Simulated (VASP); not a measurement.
The system is HoTe.

```
Ho Te
1.0
     4.08937    0.00000    0.00000
    -2.04468    3.54150    0.00000
     0.00000    0.00000    3.99102
Ho Te
1 1
Direct
  0.00000 0.00000 0.00000
  0.66667 0.33333 0.50000
```

Base run:

```yaml
Program: VASP 6.6.1
Functional: LDA
Potentials_or_basis: VASP PAW PBE potentials, release 64 (Ho, Te)
Cutoff: 600 eV
k_mesh: 5 × 5 × 5
Occupations: gaussian, width 0.05 eV
Spin: collinear spin, ferromagnetic start
Starting_moments: "[1.0, 0.0] μB"
Fixed_moment: 1 μB
Hubbard_terms: Ho f U = 1.0 eV
```

Its results: pressure 0.9 GPa; site moments Ho +1.21; Te -0.00 μB.

Task: The run is repeated on the same cell with these changes: fixed moment from 1 μB to 4.4 μB; moments at the start from [1.0, 0.0] to [4.31, 0.02]. What comes out?

Result: Pressure -1.2 GPa; site moments Ho +3.83; Te +0.01 μB.

Caveats: the magnetic or orbital state may not be the lowest; the PAW data sets were made with another functional, which shifts forces and pressure a little; the total moment is fixed, so each spin has its own Fermi level and the state may be an excited one.

Of two timed runs behind this (LDA+U single point; inputs of 2 atoms), the shorter took 2.1 min of wall time and the longer 2.8 min, on one MPI rank of Intel Xeon (Emerald Rapids). Launch command: `mpirun -np 1 vasp_std > vasp.out`. The hosts were shared with other jobs.
